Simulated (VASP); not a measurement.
Set up this calculation in VASP 6.6.1, as the native input.

```
Task                   : single point
Functional             : r2SCAN
Potentials or basis    : VASP PAW PBE potentials, release 64 (Cs_sv, Cl)
Cutoff                 : 550 eV
k mesh                 : 4 × 4 × 4
Occupations            : gaussian, width 0.01 eV
Spin                   : no spin polarisation
Dipole correction      : no
Further INCAR settings : ALGO = Normal; EDIFF = 1e-06; NBANDS = 15
```

Crystal: CsCl.

```
Cs Cl
1.0
     0.00000    3.90564    3.90564
     3.90564    0.00000    3.90564
     3.90564    3.90564    0.00000
Cs Cl
1 1
Direct
  0.00000 0.00000 0.00000
  0.25000 0.25000 0.25000
```

These files were run (other wordings do the same):

POSCAR

```
CsCl
1.0
    0.0000000000      3.9056403035      3.9056403035
    3.9056403035      0.0000000000      3.9056403035
    3.9056403035      3.9056403035      0.0000000000
Cs Cl
1 1
Direct
    0.0000000000      0.0000000000      0.0000000000
    0.2500000000      0.2500000000      0.2500000000
```

INCAR.step1

```
SYSTEM = CsCl
PREC = Accurate
ENCUT = 550
ISMEAR = 0
SIGMA = 0.01
LREAL = .False.
LASPH = .True.
NELM = 120
NBANDS = 15
GGA = PE
ALGO = Normal
EDIFF = 1E-5
LWAVE = .True.
LCHARG = .False.
GGA_COMPAT = .False.
```

INCAR.step2

```
SYSTEM = CsCl
PREC = Accurate
ENCUT = 550
EDIFF = 1E-6
ISMEAR = 0
SIGMA = 0.01
LREAL = .False.
LASPH = .True.
NELM = 120
ALGO = Normal
ISIF = 2
LWAVE = .False.
LCHARG = .False.
METAGGA = R2SCAN
LMIXTAU = .True.
NBANDS = 15
ISTART = 1
GGA_COMPAT = .False.
```

KPOINTS

```
Automatic mesh
0
Gamma
  4 4 4
  0 0 0
```

Potentials or basis: VASP PAW PBE potentials, release 64 (Cs_sv, Cl).

Command:

```console
$ cat potpaw_PBE.64/Cs_sv/POTCAR potpaw_PBE.64/Cl/POTCAR > POTCAR
$ cp INCAR.step1 INCAR
$ mpirun -np 1 vasp_std > vasp.out
$ cp INCAR.step2 INCAR
$ mpirun -np 1 vasp_std > vasp.out
```

Results of the run:

```
Pressure               : 0.0 GPa
Band gap on the k mesh : 4.93 eV, indirect (least direct gap 5.15 eV)
```

Caveat: the PAW data sets were made with another functional, which shifts forces and pressure a little; spin-orbit coupling is left out, which moves the levels of the heavy elements.

Wall time 78 s on 1 thread of Intel(R) Xeon(R) Platinum 8488C (Sapphire Rapids), on a shared host, peak memory 0.28 GiB.
